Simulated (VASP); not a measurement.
# SiC (F-43m) in VASP: single point with PBE

Aim: the single point of SiC with PBE.

All numbers are computed with VASP 6.6.1; they aren't measurements. Logs are shortened: lines on timing, memory, paths and dates and some standing lists are left out, and cuts for length are marked.

### Step 1. The cell of the first run

The structure is cubic, space group F-43m (No. 216). Conventional cell: a = 4.380 Å, b = 4.380 Å, c = 4.380 Å, α = 90.00°, β = 90.00°, γ = 90.00°. Within 2.5 Å of Si (site symmetry -43m) lie 4 C at 1.90 Å. Within 2.5 Å of C (site symmetry -43m) lie 4 Si at 1.90 Å.

### Step 2. Single point, PBE

Input file INCAR:

```
SYSTEM = SiC
PREC     = Accurate       ! precision mode
ENCUT    = 600            ! plane-wave cutoff, eV
EDIFF    = 1E-6           ! SCF threshold, eV
ISMEAR   = 0              ! smearing method
SIGMA    = 0.1            ! smearing width, eV
LREAL    = .FALSE.        ! projectors in reciprocal space
LASPH    = .TRUE.         ! aspherical terms in the spheres
NELM     = 120            ! most SCF steps
ALGO     = Normal         ! electronic algorithm
ISIF     = 2              ! what is computed and relaxed
LWAVE    = .FALSE.        ! write WAVECAR
LCHARG   = .FALSE.        ! write CHGCAR
GGA      = PE             ! functional
NBANDS   = 16             ! bands
GGA_COMPAT= .FALSE.
```

Input file KPOINTS:

```
regular mesh
0
G
  6 4 6
  0 0 0
```

Input file POSCAR:

```
SiC
1.0
    3.0969278908      0.0000000000      0.0000000000
    0.0000000000      4.3797173765      0.0000000000
    0.0000000000      0.0000000000      3.0969278908
Si C
2 2
Direct
    0.0000000000      0.0000000000      0.0000000000
    0.5000000000      0.5000000000      0.5000023000
    0.5000000000      0.2500000000      0.0000000000
    1.0000000000      0.7500000000      0.5000023000
```

Potentials or basis: VASP PAW PBE potentials, release 64 (Si, C).

Command:

```bash
$ cat potpaw_PBE.64/Si/POTCAR potpaw_PBE.64/C/POTCAR > POTCAR
$ mpirun -np 1 vasp_std > vasp.out
```

OUTCAR:

```text
SYSTEM = SiC
   PREC = Accurate
   ENCUT = 600
   EDIFF = 1E-6
   ISMEAR = 0
   LREAL = .FALSE.
   LASPH = .TRUE.
   NELM = 120
   ISIF = 2
   GGA = PE

 ion  position               nearest neighbor table
   1  0.000  0.000  0.000-   4 1.90   3 1.90   3 1.90   4 1.90   2 3.10   2 3.10   2 3.10   2 3.10
                             2 3.10   2 3.10   2 3.10   2 3.10
   2  0.500  0.500  0.500-   3 1.90   4 1.90   4 1.90   3 1.90   1 3.10   1 3.10   1 3.10   1 3.10
                             1 3.10   1 3.10   1 3.10   1 3.10
   3  0.500  0.250  0.000-   2 1.90   1 1.90   1 1.90   2 1.90
   4  0.000  0.750  0.500-   1 1.90   2 1.90   2 1.90   1 1.90

  LATTYP: Found a simple tetragonal cell.
 ALAT       =     3.0969278908
 C/A-ratio  =     1.4142135468

  Lattice vectors:

 A1 = (  -3.0969278908,   0.0000000000,   0.0000000000)
 A2 = (   0.0000000000,   0.0000000000,   3.0969278908)
 A3 = (   0.0000000000,   4.3797173765,   0.0000000000)

Analysis of symmetry for initial positions (statically):
=====================================================================
 Subroutine PRICEL returns following result:

  LATTYP: Found a face centered cubic cell.
 ALAT       =     4.3797123640

  Lattice vectors:

 A1 = (  -1.5484639454,   2.1898586883,   1.5484568225)
 A2 = (   0.0000000000,   0.0000000000,   3.0969278908)
 A3 = (   1.5484639454,   2.1898586883,   1.5484710683)

   2 primitive cells build up your supercell.

 Routine SETGRP: Setting up the symmetry group for a
 simple tetragonal supercell.

 Subroutine GETGRP returns: Found  8 space group operations
 (whereof  8 operations were pure point group operations)
 out of a pool of 16 trial point group operations.

The static configuration has the point symmetry D_2d.

Analysis of symmetry for dynamics (positions and initial velocities):
=====================================================================
 Subroutine PRICEL returns following result:

  LATTYP: Found a face centered cubic cell.
 ALAT       =     4.3797123640

  Lattice vectors:

 A1 = (  -1.5484639454,   2.1898586883,   1.5484568225)
 A2 = (   0.0000000000,   0.0000000000,   3.0969278908)
 A3 = (   1.5484639454,   2.1898586883,   1.5484710683)

   2 primitive cells build up your supercell.

 Routine SETGRP: Setting up the symmetry group for a
 simple tetragonal supercell.

 Subroutine GETGRP returns: Found  8 space group operations
 (whereof  8 operations were pure point group operations)
 out of a pool of 16 trial point group operations.

The dynamic configuration has the point symmetry D_2d.

 Subroutine INISYM returns: Found  8 space group operations
 (whereof  8 operations are pure point group operations),
 and found     2 'primitive' translations

----------------------------------------------------------------------------------------

                                     Primitive cell

  volume of cell :      21.0029

  direct lattice vectors                    reciprocal lattice vectors
    -1.548463945  2.189858688  1.548456822    -0.322900641  0.228325235  0.000000000
     0.000000000  0.000000000  3.096927891    -0.000001485 -0.228325235  0.322900641
     1.548463945  2.189858688  1.548471068     0.322900641  0.228325235 -0.000000000

  length of vectors
     3.096924312  3.096927891  3.096931435     0.395470905  0.395470905  0.395470905

  position of ions in fractional coordinates (direct lattice)
     0.000000000  0.000000000  0.000000000
     0.750000000  0.750002300  0.750000000

  ion indices of the primitive-cell ions
   primitive index   ion index
                 1           1
                 2           4

----------------------------------------------------------------------------------------

 KPOINTS: regular mesh

Automatic generation of k-mesh.
 Grid dimensions read from file:
 generate k-points for:    6    4    6

 Generating k-lattice:

  Cartesian coordinates                     Fractional coordinates (reciprocal lattice)
     0.053816773  0.000000000  0.000000000     0.166666667  0.000000000  0.000000000
     0.000000000  0.057081309  0.000000000     0.000000000  0.250000000  0.000000000
     0.000000000  0.000000000  0.053816773     0.000000000  0.000000000  0.166666667

  Length of vectors
     0.053816773  0.057081309  0.053816773

  Shift w.r.t. Gamma in fractional coordinates (k-lattice)
     0.000000000  0.000000000  0.000000000

 Subroutine IBZKPT returns following result:
 ===========================================

 Found     30 irreducible k-points:

 Following reciprocal coordinates:
            Coordinates               Weight
  0.000000  0.000000  0.000000      1.000000
  0.166667  0.000000  0.000000      4.000000
  0.333333  0.000000  0.000000      4.000000
  0.500000  0.000000  0.000000      2.000000
  0.000000  0.250000  0.000000      2.000000
  0.166667  0.250000  0.000000      8.000000
[... 16 lines left out ...]
  0.500000  0.000000  0.333333      4.000000
  0.333333  0.250000  0.333333      8.000000
 [... further k-points ...]
   k-points           NKPTS =     30   k-points in BZ     NKDIM =     30   number of bands    NBANDS=     16
   number of dos      NEDOS =    301   number of ions     NIONS =      4
   total plane-waves  NPLWV =  28224
   dimension x,y,z NGX =    28 NGY =   36 NGZ =   28
   dimension x,y,z NGXF=    56 NGYF=   72 NGZF=   56
   ions per type =               2   2
   NGX,Y,Z   is equivalent  to a cutoff of  15.03, 13.66, 15.03 a.u.
   NGXF,Y,Z  is equivalent  to a cutoff of  30.06, 27.33, 30.06 a.u.
 SYSTEM =  SiC
   PREC   = accura    normal or accurate (medium, high low for compatibility)
   ISTART =      0    job   : 0-new  1-cont  2-samecut
   ICHARG =      2    charge: 1-file 2-atom 10-const
   ISPIN  =      1    spin polarized calculation?
   LNONCOLLINEAR =      F non collinear calculations
   LSORBIT =      F    spin-orbit coupling
   LASPH  =      T    aspherical Exc in radial PAW
   ENCUT  =  600.0 eV  44.10 Ry    6.64 a.u.   6.19  8.75  6.19*2*pi/ulx,y,z
   NELM   =    120;   NELMIN=  2; NELMDL= -5     # of ELM steps
   EDIFF  = 0.1E-05   stopping-criterion for ELM
   LREAL  =      F    real-space projection
[... 7 lines left out ...]
   TEBEG  =    0.0;   TEEND  =   0.0 temperature during run
   PSTRESS=    0.0 pullay stress
   NELECT =      16.0000    total number of electrons
   NUPDOWN=      -1.0000    fix difference up-down
   EMIN   =  10.00;   EMAX   =-10.00  energy-range for DOS
   EFERMI =   0.00;   METHOD = LEGACY
   ISMEAR =     0;   SIGMA  =   0.10  broadening in eV -4-tet -1-fermi 0-gaus
   EFERMI_NEDOS =   21; number of points for ismear=-14 and -15
   IALGO  =     38    algorithm
   IMIX   =      4    mixing-type and parameters
     AMIX     =   0.40;   BMIX     =  1.00
     AMIX_MAG =   1.60;   BMIX_MAG =  1.00
  volume/ion in A,a.u.               =      10.50        70.87
  Fermi-wavevector in a.u.,A,eV,Ry     =   1.186712  2.242561 19.160892  1.408286
  Thomas-Fermi vector in A             =   2.322879
   LORBIT       =      0    0 simple, 1 ext, 2 COOP (PROOUT), +10 PAW based schemes
   GGA     = PE    functional components
   LHFCALC =     F    Hartree Fock is set to
   AEXX    =    0.0000 exact exchange contribution
   IVDW    =     0    specifies the selected vdW correction
   LEPSILON=     F    determine dielectric tensor
   LRPA    =     F    only Hartree local field effects (RPA)
 non-spin polarized calculation
 Gauss-broadening in eV      SIGMA  =   0.10
  energy-cutoff  :      600.00
  volume of cell :       42.01
 maximum number of plane-waves:      1426
 NGX is ok and might be reduce to    28

 number of electron      15.9999999 magnetization

 Free energy of the ion-electron system (eV)
  ---------------------------------------------------
  ext. energy  EPLUGINS =         0.00000000
  ---------------------------------------------------
  free energy    TOTEN  =       -30.11743960 eV

  energy without entropy =      -30.11743960  energy(sigma->0) =      -30.11743960

 E-fermi :   8.4072     XC(G=0): -11.2905

 val. band max:        7.9422697535   @ k =   0.0000   0.0000   0.0000
 cond. band min:       9.3113444444   @ k =   0.0000   0.0000   0.0000
 fundamental gap:      1.3690746909
 Fermi energy:         8.4072201579

 k-point     1 :       0.0000    0.0000    0.0000
  band No.  band energies     occupation
      1      -7.3454      2.00000
      2      -2.3975      2.00000
      3       0.1932      2.00000
      4       4.7857      2.00000
      5       4.7857      2.00000
      6       7.9420      2.00000
[... 8 lines left out ...]
     15      21.8019      0.00000
     16      21.8019      0.00000

 k-point     2 :       0.1667    0.0000    0.0000
  band No.  band energies     occupation
      1      -6.9887      2.00000
      2      -2.3315      2.00000
      3       0.4569      2.00000
      4       3.2518      2.00000
      5       5.0518      2.00000
      6       6.4745      2.00000
[... 8 lines left out ...]
     15      20.3901      0.00000
     16      20.6897      0.00000

 k-point     3 :       0.3333    0.0000    0.0000
  band No.  band energies     occupation
      1      -5.9482      2.00000
      2      -2.7807      2.00000
      3       0.9398      2.00000
      4       2.3792      2.00000
      5       4.0523      2.00000
      6       5.5296      2.00000
[... 8 lines left out ...]
     15      18.6075      0.00000
     16      19.3311      0.00000

 k-point     4 :       0.5000    0.0000    0.0000
  band No.  band energies     occupation
      1      -4.3607      2.00000
      2      -4.3607      2.00000
      3       2.0338      2.00000
      4       2.0338      2.00000
      5       3.6467      2.00000
      6       3.6467      2.00000
[... 8 lines left out ...]
     15      17.6606      0.00000
     16      17.6606      0.00000
[... 324 lines left out ...]
 k-point    22 :       0.3333    0.0000    0.3333
  band No.  band energies     occupation
      1      -4.6049      2.00000
      2      -2.2339      2.00000
      3       0.6879      2.00000
      4       2.8961      2.00000
      5       3.4896      2.00000
      6       3.6127      2.00000
[... 8 lines left out ...]
     15      19.9381      0.00000
     16      20.0014      0.00000

 k-point    23 :       0.5000    0.0000    0.3333
  band No.  band energies     occupation
      1      -3.1605      2.00000
      2      -3.1605      2.00000
      3       1.2097      2.00000
      4       1.2097      2.00000
      5       4.4390      2.00000
      6       4.4390      2.00000
[... 8 lines left out ...]
     15      21.2531      0.00000
     16      21.2531      0.00000

 k-point    24 :       0.3333    0.2500    0.3333
  band No.  band energies     occupation
      1      -4.2804      2.00000
      2      -2.5301      2.00000
      3       0.8294      2.00000
      4       2.3510      2.00000
      5       2.3548      2.00000
      6       4.3967      2.00000
[... 8 lines left out ...]
     15      19.7088      0.00000
     16      19.8754      0.00000

 [... further k-points ...]

------------------------ aborting loop because EDIFF is reached ----------------------------------------

  FORCE on cell =-STRESS in cart. coord.  units (eV):
  Direction    XX          YY          ZZ          XY          YZ          ZX
  --------------------------------------------------------------------------------------
  -------------------------------------------------------------------------------------
  Total       -0.0292338     -0.0777027     -0.0292338      0.0000000     -0.0000000      0.0000000
  in kB       -1.1150326     -2.9637300     -1.1150326      0.0000000     -0.0000000      0.0000000
  external PRESSURE =      -1.7312651 kB  Pullay stress =       0.0000000 kB

 VOLUME and BASIS-vectors are now :
 -----------------------------------------------------------------------------
  energy-cutoff  :      600.00
  volume of cell :       42.01
      direct lattice vectors                 reciprocal lattice vectors
     3.096927891  0.000000000  0.000000000     0.322900641  0.000000000  0.000000000
     0.000000000  4.379717377  0.000000000     0.000000000  0.228325235  0.000000000
     0.000000000  0.000000000  3.096927891     0.000000000  0.000000000  0.322900641

 POSITION                                       TOTAL-FORCE (eV/Angst)
 -----------------------------------------------------------------------------------
      0.00000      0.00000      0.00000         0.000000      0.000000     -0.000000
      1.54846      2.18986      1.54847         0.000000      0.000000     -0.000000
      1.54846      1.09493      0.00000        -0.000000     -0.000000      0.000000
      0.00000      3.28479      1.54847         0.000000     -0.000000      0.000000
 -----------------------------------------------------------------------------------
    total drift:                               -0.000000     -0.000000     -0.002257

  FREE ENERGIE OF THE ION-ELECTRON SYSTEM (eV)
  ---------------------------------------------------
  free  energy   TOTEN  =       -30.1174396026 eV

  energy  without entropy=      -30.1174396026  energy(sigma->0) =      -30.11743960
```

Run time: 18 s. Hardware: 1 thread of Intel Xeon 8481C, shared host; peak memory 0.17 GiB.

Results:

- Free energy: -30.1174 eV
- Pressure: -0.2 GPa
- Band gap on the k mesh: 1.37 eV
